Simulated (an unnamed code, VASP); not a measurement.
# GaSb: VASP beside the unnamed code

Contents of INCAR:

```
SYSTEM = GaSb
ALGO = Normal
EDIFF = 1E-6
EDIFFG = -0.005
ENCUT = 600
IBRION = 2
ISIF = 3
ISMEAR = 0
LASPH = .TRUE.
LCHARG = .FALSE.
LREAL = .FALSE.
LWAVE = .FALSE.
NELM = 100
NSW = 70
PREC = Accurate
SIGMA = 0.1
```

File KPOINTS:

```
k-points
0
G
  10 10 10
  0 0 0
```

The input POSCAR:

```
GaSb
1.0
    0.0000000000      3.0590000000      3.0590000000
    3.0590000000      0.0000000000      3.0590000000
    3.0590000000      3.0590000000      0.0000000000
Ga Sb
1 1
Direct
    0.0000000000      0.0000000000      0.0000000000
    0.2500000000      0.2500000000      0.2500000000
```

Input for the unnamed code:

```yaml
crystal:
  lattice:
    - [0.0, 3.059, 3.059]
    - [3.059, 0.0, 3.059]
    - [3.059, 3.059, 0.0]
  atoms:
    - { symbol: Ga, position: [0.0, 0.0, 0.0] }
    - { symbol: Sb, position: [0.25, 0.25, 0.25] }
basis:
  ecutwfc: 420
kpoints:
  mp_grid: { grid: [10, 10, 10] }
scf:
  occupations: { method: gaussian, width: 0.1 }
  n_extra_bands: 4
hamiltonian:
  xc: lda
  pseudopotentials: { kind: paw, paw: { folder: soft_1 } }
output:
  eigenvalues: true
  forces: true
  stress: true
relax:
  f_tol: 0.005
  max_steps: 50
  cell: {}
```

Alike in both runs: task relaxation of cell and atoms; functional LDA; k mesh 10 × 10 × 10; occupations gaussian, width 0.1 eV; no spin polarisation.

|  | VASP | unnamed code |
| --- | --- | --- |
| version | VASP 6.6.1 | unnamed code |
| potentials or method | VASP PAW LDA potentials, release 64 (Ga_d, Sb), cutoff 600 eV | plane-wave PAW, scalar-relativistic |
| valence electrons in the cell | 18 | 28 |

```csv
,VASP,unnamed code,unnamed code less VASP
relaxed volume (Å³/atom),27.76,27.68,-0.075
relaxed cell length with the largest relative difference (Å),4.282,4.278,-0.0039
```

LDA's correlation is that of Perdew and Zunger in VASP and of Perdew and Wang (1992) in the unnamed code. VASP's potentials hold 18 valence electrons a cell and the unnamed code's 28, so a difference there can come from the potentials and not from the codes.

Spin-orbit coupling is off throughout.

How long it took:

|  | VASP | unnamed code |
| --- | --- | --- |
| wall time | not given | 11 s |
| run on | 1 core | 4 threads |
| processor | Intel Xeon 8259CL | Intel Xeon at 2.3 GHz |
| launch command | `mpirun -np 1 vasp_std > vasp.out` | `dft run input.yaml --threads 4 --pin off --max-ram 7168MiB --backend cpu --events-out ev --progress --plain --runs-dir out` |

Each run was timed once on a shared host, so it is rough. The unnamed code's time covers its whole relaxation, of 4 steps. The unnamed code was a development build. These times show the scale of the cost.
